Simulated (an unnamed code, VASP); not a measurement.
**C: VASP beside the unnamed code**

```
CELL_PARAMETERS angstrom
0.00000 1.78579 1.78579
1.78579 0.00000 1.78579
1.78579 1.78579 0.00000
ATOMIC_POSITIONS crystal
C 0.00000 0.00000 0.00000
C 0.25000 0.25000 0.25000
```

Alike in both runs: functional PBE; k mesh 12 × 12 × 12; occupations gaussian, width 0.02 eV; no spin polarisation.

The unnamed code relaxed the structure, and its values are those at the end. VASP's run is a single point on that final structure, the one shown.

|  | VASP | unnamed code |
| --- | --- | --- |
| version | VASP 6.6.1 | unnamed code |
| potentials or method | VASP PAW PBE potentials, release 64 (C) | scalar-relativistic, plane waves, PAW |
| plane-wave cutoff (eV) | 600 | 600 |
| valence electrons in the cell | 8 | 8 |

```tsv
	VASP	unnamed code	unnamed code less VASP
gap on the k mesh at the Fermi level (eV)	4.14	4.15	+0.009
least direct gap on the mesh (eV)	5.58	5.59	+0.007
pressure (GPa)	0.0	0.0	+0.01
```

The functional is the same, so the differences come from potentials, cutoffs and numerics.

Cost of the runs:

|  | VASP | unnamed code |
| --- | --- | --- |
| wall time | not given | 1.6 s |
| run on | 1 core | 2 threads |
| processor | Intel Xeon 8259CL | Intel Xeon 6975P-C (Granite Rapids) |
| launch command | `mpirun -np 1 vasp_std > vasp.out` | `dft run input.yaml --threads 2 --pin off --max-ram 5120MiB --backend cpu --events-out ev --progress --plain --runs-dir out` |

Each time is that of a single run on a host shared with other jobs, which can slow it. The unnamed code's time covers its whole relaxation, of 5 steps. The unnamed code was a development build.
